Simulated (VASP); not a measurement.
Na: relaxation of cell and atoms with PBEsol

Na:

```
Na
1.0
     5.39000    0.00000    0.00000
     0.00000    5.39000    0.00000
     0.00000    0.00000    5.39000
Na
4
Direct
  0.00000 0.00000 0.00000
  0.00000 0.50000 0.50000
  0.50000 0.00000 0.50000
  0.50000 0.50000 0.00000
```

This isn't the form of Na at room conditions, which is bcc.

```
Program                : VASP 6.6.1
Task                   : relaxation of cell and atoms
Functional             : PBEsol
Potentials or basis    : VASP PAW PBE potentials, release 64 (Na_pv)
Cutoff                 : 600 eV
k mesh                 : 5 × 5 × 5
Occupations            : methfessel-paxton, width 0.05 eV
Spin                   : no spin polarisation
Dipole correction      : no
Further INCAR settings : ALGO = Normal; EDIFF = 1e-06; IBRION = 2; EDIFFG = -0.01; NSW = 80; ISIF = 3
```

```json
{"Relaxed volume": "36.00 Å³/atom", "Relaxed cell": "a = 5.241 Å, b = 5.241 Å, c = 5.241 Å, α = 90.00°, β = 90.00°, γ = 90.00°", "Space group after relaxing (to 0.1 Å)": "Fm-3m (No. 225)", "Energy gained by relaxing": "5.5 meV/atom", "Ionic steps": "4", "Pressure after relaxing": "0.0 GPa", "Band gap on the k mesh": "zero (bands 14 and 15 overlap by 2.27 eV)"}
```

The path:
```csv
step,energy change (eV),largest force (eV/Å),pressure (GPa),volume (Å³)
1,0.0000,0.0000,-0.54,156.59
2,-0.0090,0.0000,-0.43,153.62
3,-0.0214,0.0000,-0.11,146.36
4,-0.0220,0.0000,0.02,144.00
```

Final structure:
```
Na
1.0
     5.24146    0.00000    0.00000
     0.00000    5.24146    0.00000
     0.00000    0.00000    5.24146
Na
4
Cartesian
  5.2415 5.2415 0.0000
  0.0000 2.6207 2.6207
  2.6207 0.0000 2.6207
  2.6207 2.6207 5.2415
```

Levels at points of the mesh, in eV from the Fermi level:
```csv
k point,band 9,band 10,band 11,band 12,band 13,band 14,band 15,band 16,band 17,band 18
"(0.00, 0.00, 0.00)",-24.55,-24.53,-24.53,-24.53,-3.12,2.02,2.02,2.02,2.58,2.58
```

It took 33 s on 1 thread of Intel(R) Xeon(R) 6975P-C (Granite Rapids) (shared host), peak memory 0.31 GiB.

Caveat: the PAW data sets were made with another functional, which shifts forces and pressure a little.
